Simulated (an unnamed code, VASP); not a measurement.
**Two plane-wave programs on Ga2O3**

```
Ga O
1.0
     6.10700   -1.51855    0.00000
     6.10700    1.51855    0.00000
    -1.38599    0.00000    5.63001
Ga O
4 6
Direct
  0.09050 0.09050 0.79460
  0.90950 0.90950 0.20540
  0.65866 0.65866 0.31402
  0.34134 0.34134 0.68598
  0.16450 0.16450 0.10980
  0.83550 0.83550 0.89020
  0.17330 0.17330 0.56320
  0.82670 0.82670 0.43680
  0.49590 0.49590 0.25660
  0.50410 0.50410 0.74340
```

Alike in both runs: task relaxation of cell and atoms; functional LDA; k mesh 6 × 6 × 5; no spin polarisation.

|  | VASP | unnamed code |
| --- | --- | --- |
| version | VASP 6.6.1 | unnamed code |
| potentials or method | VASP PAW LDA potentials, release 64 (Ga_d, O) | scalar-relativistic, plane waves, PAW |
| plane-wave cutoff (eV) | 600 | 420 |
| occupations | gaussian, width 0.01 eV | fixed |
| valence electrons in the cell | 88 | 88 |

The unnamed code gave:

- gap on the k mesh at the Fermi level, each at its own relaxed structure (eV): 2.52
- relaxed volume (Å³/atom): 10.22
- relaxed length of the cell vector where the two differ most in proportion (Å): 5.751

Which values does VASP return?

gap on the k mesh at the Fermi level, each at its own relaxed structure (eV): 2.46; relaxed volume (Å³/atom): 10.29; relaxed length of the cell vector where the two differ most in proportion (Å): 5.763.

LDA's correlation is that of Perdew and Zunger in VASP and of Perdew and Wang (1992) in the unnamed code.

Run times:

|  | VASP | unnamed code |
| --- | --- | --- |
| wall time | not given | 21 s |
| run on | 1 core | 4 threads |
| processor | virtual AMD Turin | Intel Xeon 6975P-C (Granite Rapids) |
| launch command | `mpirun -np 1 vasp_std > vasp.out` | `dft run input.yaml --threads 4 --pin off --max-ram 16384MiB --backend cpu --events-out ev --progress --plain --runs-dir out` |

Each run was timed once on a shared host, so it is rough. The unnamed code's time covers its whole relaxation, of 9 steps. The unnamed code was a development build. These times show the scale of the cost.
